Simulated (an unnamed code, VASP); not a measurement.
**Two plane-wave programs on AsC3N3**

```
CELL_PARAMETERS angstrom
4.59500 -3.45000 0.00000
4.59500 3.45000 0.00000
-1.73257 0.00000 8.75012
ATOMIC_POSITIONS crystal
As 0.29513 0.29490 0.26217
As 0.70510 0.70487 0.73783
C 0.00591 0.43180 0.37240
C 0.56820 0.99409 0.62760
C 0.23755 0.96821 0.24902
C 0.03179 0.76245 0.75098
C 0.08660 0.35066 0.06710
C 0.64934 0.91340 0.93290
N 0.97583 0.40066 0.95083
N 0.59934 0.02417 0.04917
N 0.22421 0.77031 0.24863
N 0.22969 0.77579 0.75137
N 0.84966 0.52234 0.44798
N 0.47766 0.15034 0.55202
```

Alike in both runs: task electric field gradients; functional PBE; k mesh 5 × 5 × 3; occupations fermi-dirac, width 0.02 eV; no spin polarisation.

|  | VASP | unnamed code |
| --- | --- | --- |
| version | VASP 6.6.1 | unnamed code |
| potentials or method | VASP PAW PBE potentials, release 64 (As_d, C, N) | plane-wave PAW, scalar-relativistic |
| plane-wave cutoff (eV) | 520 | 420 |
| valence electrons in the cell | 84 | 84 |

```tsv
	VASP	unnamed code	unnamed code less VASP
gap on the k mesh at the Fermi level (eV)	4.66	4.68	+0.018
rms of the force components (eV/Å)	0.244	0.007	-0.2371
size of Vzz on the site where it differs most (V/Å²)	46.5	33.6	-12.86
```

Atom by atom the forces differ by 0.244 eV/Å (rms over components). One of these differences is far larger than is usual between the two programs; its cause wasn't traced. The unnamed code's warnings: force scf threshold loose, stress scf threshold loose.

Noted on VASP's run: the standard files for N, O and F lose accuracy on very short bonds.

Run times:

- unnamed code: 43 s of wall time on 1 thread (processor not recorded), started by `dft run input.yaml --threads 1 --pin off --max-ram 3072MiB --backend cpu --events-out ev --progress --plain --runs-dir out`.

Each time is that of a single run on a host shared with other jobs, which can slow it. A run may also have computed things that aren't shown. The unnamed code was a development build.
